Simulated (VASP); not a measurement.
# TbCu2C (P4/mmm) in VASP: single point with PBE

Aim: the single point of TbCu2C with PBE.

Program: VASP 6.6.1. These are calculated values, not measurements. Logs are shortened: lines on timing, memory, paths and dates and some standing lists are left out, and cuts for length are marked.

### Step 1. The cell of the first run

Symmetry: P4/mmm, No. 123, tetragonal system. The conventional cell has a = 3.513 Å, b = 3.513 Å, c = 4.924 Å, α = 90.00°, β = 90.00°, γ = 90.00°. Tb (site symmetry 4/mmm) has 4 C at 2.48 Å and 8 Cu at 3.02 Å within 3.3 Å. Cu (site symmetry mmm) has 4 Cu at 2.48 Å and 4 Tb at 3.02 Å and 4 C at 3.02 Å within 3.3 Å. C (site symmetry 4/mmm) has 4 Tb at 2.48 Å and 8 Cu at 3.02 Å within 3.3 Å.

The cell was generated, and may not be a known phase.

### Step 2. Single point, PBE

Input file INCAR:

```
SYSTEM = TbCu2C
ALGO     = Normal         ! electronic algorithm
EDIFF    = 1E-6           ! SCF threshold, eV
ENCUT    = 600            ! plane-wave cutoff, eV
GGA      = PE             ! functional
GGA_COMPAT= .False.      
ISIF     = 2              ! what is computed and relaxed
ISMEAR   = 0              ! smearing method
LASPH    = .True.         ! aspherical terms in the spheres
LCHARG   = .False.        ! write CHGCAR
LMAXMIX  = 6              ! l up to which the mixer works
LREAL    = .False.        ! projectors in reciprocal space
LWAVE    = .False.        ! write WAVECAR
NBANDS   = 30             ! bands
NELM     = 200            ! most SCF steps
PREC     = Accurate       ! precision mode
SIGMA    = 0.1            ! smearing width, eV
```

Input file KPOINTS:

```
k-points
0
Gamma
  12 12 12
  0 0 0
```

Input file POSCAR:

```
TbCu2C
1.0
    3.5133364613      0.0000000000      0.0000000000
    0.0000000000      3.5133364613      0.0000000000
    0.0000000000      0.0000000000      4.9236543684
Tb Cu C
1 2 1
Direct
    0.0000000000      0.0000000000      0.0000000000
    0.0000000000      0.5000000000      0.5000000000
    0.5000000000      0.0000000000      0.5000000000
    0.5000000000      0.5000000000      0.0000000000
```

Potentials or basis: VASP PAW PBE potentials, release 64 (Tb, Cu, C).

Run with:

```sh
$ cat potpaw_PBE.64/Tb/POTCAR potpaw_PBE.64/Cu/POTCAR potpaw_PBE.64/C/POTCAR > POTCAR
$ mpirun -np 1 vasp_std > vasp.out
```

OUTCAR:

```text
SYSTEM = TbCu2C
   EDIFF = 1E-6
   ENCUT = 600
   GGA = PE
   ISIF = 2
   ISMEAR = 0
   LASPH = .True.
   LREAL = .False.
   NELM = 200
   PREC = Accurate

 ion  position               nearest neighbor table
   1  0.000  0.000  0.000-   4 2.48   4 2.48   4 2.48   4 2.48   3 3.02   2 3.02   3 3.02   2 3.02
                             3 3.02   2 3.02   3 3.02   2 3.02
   2  0.000  0.500  0.500-   3 2.48   3 2.48   3 2.48   3 2.48   1 3.02   1 3.02   1 3.02   1 3.02

   3  0.500  0.000  0.500-   2 2.48   2 2.48   2 2.48   2 2.48   1 3.02   1 3.02   1 3.02   1 3.02

   4  0.500  0.500  0.000-   1 2.48   1 2.48   1 2.48   1 2.48

  LATTYP: Found a simple tetragonal cell.
 ALAT       =     3.5133364613
 C/A-ratio  =     1.4014184017

  Lattice vectors:

 A1 = (   3.5133364613,   0.0000000000,   0.0000000000)
 A2 = (   0.0000000000,   3.5133364613,   0.0000000000)
 A3 = (   0.0000000000,   0.0000000000,   4.9236543684)

Analysis of symmetry for initial positions (statically):
=====================================================================
 Subroutine PRICEL returns:
 Original cell was already a primitive cell.

 Routine SETGRP: Setting up the symmetry group for a
 simple tetragonal supercell.

 Subroutine GETGRP returns: Found 16 space group operations
 (whereof 16 operations were pure point group operations)
 out of a pool of 16 trial point group operations.

The static configuration has the point symmetry D_4h.

Analysis of symmetry for dynamics (positions and initial velocities):
=====================================================================
 Subroutine PRICEL returns:
 Original cell was already a primitive cell.

 Routine SETGRP: Setting up the symmetry group for a
 simple tetragonal supercell.

 Subroutine GETGRP returns: Found 16 space group operations
 (whereof 16 operations were pure point group operations)
 out of a pool of 16 trial point group operations.

The dynamic configuration has the point symmetry D_4h.

 Subroutine INISYM returns: Found 16 space group operations
 (whereof 16 operations are pure point group operations),
 and found     1 'primitive' translations

----------------------------------------------------------------------------------------

                                     Primitive cell

  volume of cell :      60.7753

  direct lattice vectors                    reciprocal lattice vectors
     3.513336461  0.000000000  0.000000000     0.284629728  0.000000000  0.000000000
     0.000000000  3.513336461  0.000000000     0.000000000  0.284629728  0.000000000
     0.000000000  0.000000000  4.923654368     0.000000000  0.000000000  0.203101178

  length of vectors
     3.513336461  3.513336461  4.923654368     0.284629728  0.284629728  0.203101178

  position of ions in fractional coordinates (direct lattice)
     0.000000000  0.000000000  0.000000000
     0.000000000  0.500000000  0.500000000
     0.500000000  0.000000000  0.500000000
     0.500000000  0.500000000  0.000000000

  ion indices of the primitive-cell ions
   primitive index   ion index
                 1           1
                 2           2
                 3           3
                 4           4

----------------------------------------------------------------------------------------

 KPOINTS: k-points

Automatic generation of k-mesh.
 Grid dimensions read from file:
 generate k-points for:   12   12   12

 Generating k-lattice:

  Cartesian coordinates                     Fractional coordinates (reciprocal lattice)
     0.023719144  0.000000000  0.000000000     0.083333333  0.000000000  0.000000000
     0.000000000  0.023719144  0.000000000     0.000000000  0.083333333  0.000000000
     0.000000000  0.000000000  0.016925098     0.000000000  0.000000000  0.083333333

  Length of vectors
     0.023719144  0.023719144  0.016925098

  Shift w.r.t. Gamma in fractional coordinates (k-lattice)
     0.000000000  0.000000000  0.000000000

 Subroutine IBZKPT returns following result:
 ===========================================

 Found    196 irreducible k-points:

 Following reciprocal coordinates:
            Coordinates               Weight
  0.000000  0.000000  0.000000      1.000000
  0.083333  0.000000  0.000000      4.000000
  0.166667  0.000000  0.000000      4.000000
  0.250000  0.000000  0.000000      4.000000
  0.333333  0.000000  0.000000      4.000000
  0.416667  0.000000  0.000000      4.000000
[... 16 lines left out ...]
  0.333333  0.333333  0.000000      4.000000
  0.416667  0.333333  0.000000      8.000000
 [... further k-points ...]
   k-points           NKPTS =    196   k-points in BZ     NKDIM =    196   number of bands    NBANDS=     30
   number of dos      NEDOS =    301   number of ions     NIONS =      4
   total plane-waves  NPLWV =  31360
   dimension x,y,z NGX =    28 NGY =   28 NGZ =   40
   dimension x,y,z NGXF=    56 NGYF=   56 NGZF=   80
   ions per type =               1   2   1
   NGX,Y,Z   is equivalent  to a cutoff of  13.25, 13.25, 13.51 a.u.
   NGXF,Y,Z  is equivalent  to a cutoff of  26.50, 26.50, 27.01 a.u.
 SYSTEM =  TbCu2C
   PREC   = accura    normal or accurate (medium, high low for compatibility)
   ISTART =      0    job   : 0-new  1-cont  2-samecut
   ICHARG =      2    charge: 1-file 2-atom 10-const
   ISPIN  =      1    spin polarized calculation?
   LNONCOLLINEAR =      F non collinear calculations
   LSORBIT =      F    spin-orbit coupling
   LASPH  =      T    aspherical Exc in radial PAW
   ENCUT  =  600.0 eV  44.10 Ry    6.64 a.u.   7.02  7.02  9.83*2*pi/ulx,y,z
   NELM   =    200;   NELMIN=  2; NELMDL= -5     # of ELM steps
   EDIFF  = 0.1E-05   stopping-criterion for ELM
   LREAL  =      F    real-space projection
   EDIFFG = 0.1E-04   stopping-criterion for IOM
   NSW    =      0    number of steps for IOM
   IBRION =     -1    ionic relax: 0-MD 1-quasi-New 2-CG
   NFREE  =      0    steps in history (QN), initial steepest desc. (CG)
   ISIF   =      2    stress and relaxation
   ISYM   =      2    0-nonsym 1-usesym 2-fastsym
   POTIM  = 0.5000    time-step for ionic-motion
   TEBEG  =    0.0;   TEEND  =   0.0 temperature during run
   PSTRESS=    0.0 pullay stress
   NELECT =      45.0000    total number of electrons
   NUPDOWN=      -1.0000    fix difference up-down
   EMIN   =  10.00;   EMAX   =-10.00  energy-range for DOS
   EFERMI =   0.00;   METHOD = LEGACY
   ISMEAR =     0;   SIGMA  =   0.10  broadening in eV -4-tet -1-fermi 0-gaus
   EFERMI_NEDOS =   21; number of points for ismear=-14 and -15
   IALGO  =     38    algorithm
   IMIX   =      4    mixing-type and parameters
     AMIX     =   0.40;   BMIX     =  1.00
     AMIX_MAG =   1.60;   BMIX_MAG =  1.00
  volume/ion in A,a.u.               =      15.19       102.53
  Fermi-wavevector in a.u.,A,eV,Ry     =   1.481051  2.798780 29.844540  2.193512
  Thomas-Fermi vector in A             =   2.595009
   LORBIT       =      0    0 simple, 1 ext, 2 COOP (PROOUT), +10 PAW based schemes
   GGA     = PE    functional components
   LHFCALC =     F    Hartree Fock is set to
   AEXX    =    0.0000 exact exchange contribution
   IVDW    =     0    specifies the selected vdW correction
   LEPSILON=     F    determine dielectric tensor
   LRPA    =     F    only Hartree local field effects (RPA)
 non-spin polarized calculation
 Gauss-broadening in eV      SIGMA  =   0.10
  energy-cutoff  :      600.00
  volume of cell :       60.78
 maximum number of plane-waves:      2050
   NGX = 15   NGY = 15   NGZ = 19

 number of electron      45.0000020 magnetization

 Free energy of the ion-electron system (eV)
  ---------------------------------------------------
  ext. energy  EPLUGINS =         0.00000000
  ---------------------------------------------------
  free energy    TOTEN  =       -18.78603486 eV

  energy without entropy =      -18.57395221  energy(sigma->0) =      -18.67999353

 E-fermi :   4.4282     XC(G=0): -11.5649

 val. band max:        4.4281422779   @ k =   0.5000   0.0000   0.5000
 cond. band min:       4.4284419298   @ k =   0.1667   0.0833   0.4167
 fundamental gap:      0.0002996518
 Fermi energy:         4.4282026881

 k-point     1 :       0.0000    0.0000    0.0000
  band No.  band energies     occupation
      1     -38.4767      2.00000
      2     -15.6465      2.00000
      3     -15.3432      2.00000
      4     -15.3432      2.00000
      5      -5.3592      2.00000
      6      -1.1626      2.00000
[... 22 lines left out ...]
     29      10.1487      0.00000
     30      10.4947      0.00000

 k-point     2 :       0.0833    0.0000    0.0000
  band No.  band energies     occupation
      1     -38.4746      2.00000
      2     -15.6419      2.00000
      3     -15.3925      2.00000
      4     -15.3371      2.00000
      5      -5.2542      2.00000
      6      -1.0867      2.00000
[... 22 lines left out ...]
     29       9.9877      0.00000
     30      10.1761      0.00000

 k-point     3 :       0.1667    0.0000    0.0000
  band No.  band energies     occupation
      1     -38.4687      2.00000
      2     -15.6294      2.00000
      3     -15.5241      2.00000
      4     -15.3204      2.00000
      5      -4.9586      2.00000
      6      -0.8673      2.00000
[... 22 lines left out ...]
     29       9.6575      0.00000
     30      10.2530      0.00000

 k-point     4 :       0.2500    0.0000    0.0000
  band No.  band energies     occupation
      1     -38.4608      2.00000
      2     -15.6963      2.00000
      3     -15.6122      2.00000
      4     -15.2974      2.00000
      5      -4.5255      2.00000
      6      -0.5359      2.00000
[... 22 lines left out ...]
     29       9.3795      0.00000
     30      10.3472      0.00000

 k-point     5 :       0.3333    0.0000    0.0000
  band No.  band energies     occupation
      1     -38.4528      2.00000
      2     -15.8609      2.00000
      3     -15.5949      2.00000
      4     -15.2742      2.00000
      5      -4.0361      2.00000
      6      -0.1832      2.00000
[... 22 lines left out ...]
     29       9.5729      0.00000
     30      10.1625      0.00000
[... 526 lines left out ...]
     29       8.3900      0.00000
     30       9.3478      0.00000

 k-point    22 :       0.5000    0.2500    0.0000
  band No.  band energies     occupation
      1     -38.4292      2.00000
      2     -15.9333      2.00000
      3     -15.5578      2.00000
      4     -15.5488      2.00000
      5      -4.0236      2.00000
      6       0.6362      2.00000
[... 22 lines left out ...]
     29       8.2000      0.00000
     30       9.8698      0.00000

 k-point    23 :       0.3333    0.3333    0.0000
  band No.  band energies     occupation
      1     -38.4293      2.00000
      2     -15.7642      2.00000
      3     -15.7231      2.00000
      4     -15.5496      2.00000
      5      -4.1859      2.00000
      6       0.3788      2.00000
[... 22 lines left out ...]
     29       8.1600      0.00000
     30       8.3843      0.00000

 k-point    24 :       0.4167    0.3333    0.0000
  band No.  band energies     occupation
      1     -38.4235      2.00000
      2     -15.8517      2.00000
      3     -15.7133      2.00000
      4     -15.5384      2.00000
      5      -4.2624      2.00000
      6       0.6342      2.00000
[... 22 lines left out ...]
     29       7.5849      0.00000
     30       8.5398      0.00000

 [... further k-points ...]

------------------------ aborting loop because EDIFF is reached ----------------------------------------

  FORCE on cell =-STRESS in cart. coord.  units (eV):
  Direction    XX          YY          ZZ          XY          YZ          ZX
  --------------------------------------------------------------------------------------
  -------------------------------------------------------------------------------------
  Total       -2.3495394     -2.3495394      0.5991884      0.0000000      0.0000000      0.0000000
  in kB      -61.9392961    -61.9392961     15.7959920      0.0000000      0.0000000      0.0000000
  external PRESSURE =     -36.0275334 kB  Pullay stress =       0.0000000 kB

 VOLUME and BASIS-vectors are now :
 -----------------------------------------------------------------------------
  energy-cutoff  :      600.00
  volume of cell :       60.78
      direct lattice vectors                 reciprocal lattice vectors
     3.513336461  0.000000000  0.000000000     0.284629728  0.000000000  0.000000000
     0.000000000  3.513336461  0.000000000     0.000000000  0.284629728  0.000000000
     0.000000000  0.000000000  4.923654368     0.000000000  0.000000000  0.203101178

 POSITION                                       TOTAL-FORCE (eV/Angst)
 -----------------------------------------------------------------------------------
      0.00000      0.00000      0.00000         0.000000      0.000000      0.000000
      0.00000      1.75667      2.46183         0.000000      0.000000      0.000000
      1.75667      0.00000      2.46183         0.000000      0.000000      0.000000
      1.75667      1.75667      0.00000         0.000000      0.000000      0.000000
 -----------------------------------------------------------------------------------
    total drift:                               -0.000000      0.000000      0.000000

  FREE ENERGIE OF THE ION-ELECTRON SYSTEM (eV)
  ---------------------------------------------------
  free  energy   TOTEN  =       -18.7860348569 eV

  energy  without entropy=      -18.5739522121  energy(sigma->0) =      -18.67999353
```

Run time: 70 min. Hardware: 1 thread of Intel Xeon Platinum 8488C (Sapphire Rapids), shared host; peak memory 0.56 GiB.

What came out:

```
Free energy            : -18.7860 eV
Pressure               : -3.6 GPa
Band gap on the k mesh : zero (an odd number of electrons rules out a gap without spin polarisation)
```

Stress tensor (GPa, compression positive):
```
-6.19  0.00  0.00
 0.00 -6.19  0.00
 0.00  0.00  1.58
```

Caveat: the stress differs along the axes, from -6 to 2 GPa; spin-orbit coupling is left out, which moves the levels of the heavy elements; semilocal functionals describe open f shells poorly, which spoils levels, moments and volumes. Spin polarisation is off, so any magnetic state and its effect on volume and gap are missing.
